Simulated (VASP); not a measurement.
## Al16CN15 (a cell with a defect): single point with r2SCANh

System: Al16CN15 (a cell with a defect).

```
Al N C
1.0
     6.25951    0.00000    0.00000
    -3.12976    5.42090    0.00000
     0.00000    0.00000   10.03481
Al N C
16 15 1
Direct
  0.33454 0.16486 0.24953
  0.16403 0.33574 0.49962
  0.33192 0.16906 0.74992
  0.16695 0.33294 0.00108
  0.33765 0.66512 0.25137
  0.17258 0.84325 0.49858
  0.33105 0.66704 0.75126
  0.16837 0.83319 0.99853
  0.83498 0.16239 0.25127
  0.65635 0.32677 0.49787
  0.83373 0.16924 0.75099
  0.66652 0.33157 0.99861
  0.84100 0.65801 0.24498
  0.66072 0.83834 0.50638
  0.83262 0.66897 0.74792
  0.66784 0.83136 0.99920
  0.32876 0.17070 0.43839
  0.16945 0.33061 0.19056
  0.33209 0.16805 0.93928
  0.16663 0.33395 0.68996
  0.33062 0.67098 0.44065
  0.17486 0.83133 0.18735
  0.33258 0.66625 0.94062
  0.16854 0.83508 0.69006
  0.82871 0.16870 0.44057
  0.66797 0.32448 0.18728
  0.83290 0.16706 0.94068
  0.66676 0.33325 0.68981
  0.67295 0.82771 0.19087
  0.83326 0.66660 0.93899
  0.66473 0.83569 0.69491
  0.82833 0.67169 0.44291
```

- Program: VASP 6.6.1
- Task: single point
- Functional: r2SCANh
- Potentials or basis: VASP PAW PBE potentials, release 64 (Al, N, C)
- Cutoff: 580 eV
- k mesh: 1 × 1 × 1, shifted
- Occupations: fermi-dirac, width 0.01 eV
- Spin: collinear spin
- Fixed moment: 1 μB
- Dipole correction: no
- Grid for exact exchange (PRECFOCK): Fast
- Further INCAR settings: LREAL = Auto; ALGO = Normal; EDIFF = 1e-06; NBANDS = 90; ISYM = -1
- Share of exact exchange: 0.1

```json
{
  "Pressure": "-4.3 GPa",
  "Largest force": "0.244 eV/Å",
  "Net moment": "1.00 μB per cell",
  "Site moments": "Al -0.00, +0.00, +0.01, +0.03 (each value once); N -0.00, +0.00, +0.02, +0.01, +0.04, +0.05, +0.06 (each value once); C +0.34 μB",
  "Valence electrons inside the program's atomic spheres": "Al 0.83, 0.84, 0.87 (each value once); N 3.90, 3.88, 3.87, 3.86, 3.85, 3.89 (each value once); C 2.49"
}
```

Forces on the atoms (eV/Å):
```
Al  -0.016  0.006 -0.041
Al   0.016 -0.003  0.044
Al   0.027  0.006  0.040
Al  -0.007 -0.019 -0.012
Al  -0.004  0.017 -0.041
Al   0.175  0.143  0.068
Al   0.011  0.017  0.049
Al   0.025 -0.003  0.021
Al  -0.014 -0.007 -0.048
Al  -0.038 -0.204  0.111
Al  -0.037  0.000  0.071
Al   0.031 -0.029  0.001
Al   0.022  0.002 -0.243
Al  -0.143  0.089  0.160
Al  -0.014 -0.016  0.104
Al   0.001  0.028  0.029
N    0.032 -0.020 -0.012
N    0.008 -0.005  0.021
N   -0.004 -0.007 -0.012
N    0.006 -0.002 -0.046
N   -0.003  0.011  0.000
N   -0.039 -0.022  0.032
N   -0.022  0.013 -0.032
N   -0.024 -0.021 -0.099
N   -0.013 -0.004 -0.008
N    0.003  0.047  0.047
N    0.002  0.005 -0.037
N   -0.007  0.011 -0.110
N    0.030 -0.037  0.051
N   -0.004  0.010 -0.007
N    0.012 -0.011 -0.105
C   -0.011  0.004  0.003
```

Stress tensor (GPa, compression positive):
```
-3.16 -3.75 -1.24
-3.75 -7.47  1.01
-1.24  1.01 -2.15
```

Wall time 13 min on 1 thread of Intel(R) Xeon(R) Platinum 8488C (Sapphire Rapids), on a shared host, peak memory 0.74 GiB.

Caveat: the PAW data sets were made with another functional, which shifts forces and pressure a little; the total moment is fixed, so each spin has its own Fermi level and the state may be an excited one.
